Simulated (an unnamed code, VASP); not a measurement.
BeTe: VASP beside the unnamed code

File POSCAR:

```
BeTe
1.0
   -0.0428536366      2.8286228760      2.8286228760
    2.8286228760     -0.0428536366      2.8286228760
    2.7857692395      2.7857692395      0.0000000000
Be Te
1 1
Direct
   -0.0016618570     -0.0016618570      0.0016618570
    0.2516618570      0.2516618570      0.2483381430
```

The input INCAR.step1:

```
PREC     = Accurate       # precision mode
ENCUT    = 520            # plane-wave cutoff, eV
EDIFF    = 1E-5           # SCF threshold, eV
ISMEAR   = 0              # smearing method
SIGMA    = 0.01           # smearing width, eV
LREAL    = False          # projectors in reciprocal space
LASPH    = True           # aspherical terms in the spheres
NELM     = 80             # most SCF steps
ALGO     = Normal         # electronic algorithm
ISIF     = 2              # what is computed and relaxed
LWAVE    = True           # write WAVECAR
LCHARG   = False          # write CHGCAR
GGA      = PE             # functional
NBANDS   = 11             # bands
```

File INCAR.step2:

```
PREC     = Accurate       # precision mode
ENCUT    = 520            # plane-wave cutoff, eV
EDIFF    = 1E-6           # SCF threshold, eV
ISMEAR   = 0              # smearing method
SIGMA    = 0.01           # smearing width, eV
LREAL    = False          # projectors in reciprocal space
LASPH    = True           # aspherical terms in the spheres
NELM     = 80             # most SCF steps
ALGO     = Normal         # electronic algorithm
ISIF     = 2              # what is computed and relaxed
LWAVE    = False          # write WAVECAR
LCHARG   = False          # write CHGCAR
GGA      = PE             # functional
LHFCALC  = True           # exact exchange
HFSCREEN = 0.2079         # screening, 1/A
PRECFOCK = Normal       
ISTART   = 1            
NBANDS   = 11             # bands
```

File KPOINTS:

```
regular mesh
0
Gamma
  6 6 6
```

Input for the unnamed code:

```yaml
crystal:
  lattice:
    - [-0.0428536366, 2.828622876, 2.828622876]
    - [2.828622876, -0.0428536366, 2.828622876]
    - [2.7857692395, 2.7857692395, 0.0]
  atoms:
    - { symbol: Be, position: [-0.001661857, -0.001661857, 0.001661857] }
    - { symbol: Te, position: [0.251661857, 0.251661857, 0.248338143] }
kpoints:
  mp_grid: { grid: [6, 6, 6] }
  band_path:
    path:
      - [0.0, 0.0, 0.0]
      - [-0.5, -0.5, 0.0]
      - [-0.375, -0.375, 0.25]
      - [-0.375, 0.0, 0.375]
      - [0.0, 0.0, 0.5]
      - [-0.5, -0.25, 0.25]
    npoints: 1
hamiltonian:
  xc: hse06
scf:
  occupations: { method: fixed }
  n_extra_bands: 4
output:
  forces: true
  stress: true
  eigenvalues: true
```

Change from the starting cell: shear_xy strain -3.0%.

Alike in both runs: task single point; functional HSE06; k mesh 6 × 6 × 6; no spin polarisation.

```csv
,VASP,unnamed code
version,VASP 6.6.1,unnamed code
potentials or method,"VASP PAW PBE potentials, release 64 (Be, Te)","plane waves, PAW"
plane-wave cutoff (eV),520,420
occupations,"gaussian, width 0.01 eV",fixed
valence electrons in the cell,8,18
```

```tsv
	VASP	unnamed code	unnamed code less VASP
gap on the k mesh at the Fermi level (eV)	2.50	2.52	+0.019
pressure (GPa)	-0.9	-0.8	+0.12
traceless stress, the component that is largest in VASP (GPa)	1.58	1.58	+0.004
```

VASP's potentials hold 8 valence electrons a cell and the unnamed code's 18, so a difference there can come from the potentials and not from the codes. The unnamed code's warnings: stress exchange threshold loose, stress scf threshold loose.

Neither program's run includes spin-orbit coupling.

How long it took:

- unnamed code: 41 s of wall time on 4 threads of an Arm Neoverse V1, started by `dft run input.yaml --threads 4 --pin off --max-ram 4608MiB --backend cpu --events-out ev --progress --plain --runs-dir out`.

Each run was timed once on a host shared with other jobs, which can slow it. A run may also have computed things that aren't shown. The unnamed code was a development build. These times show the scale of the cost.
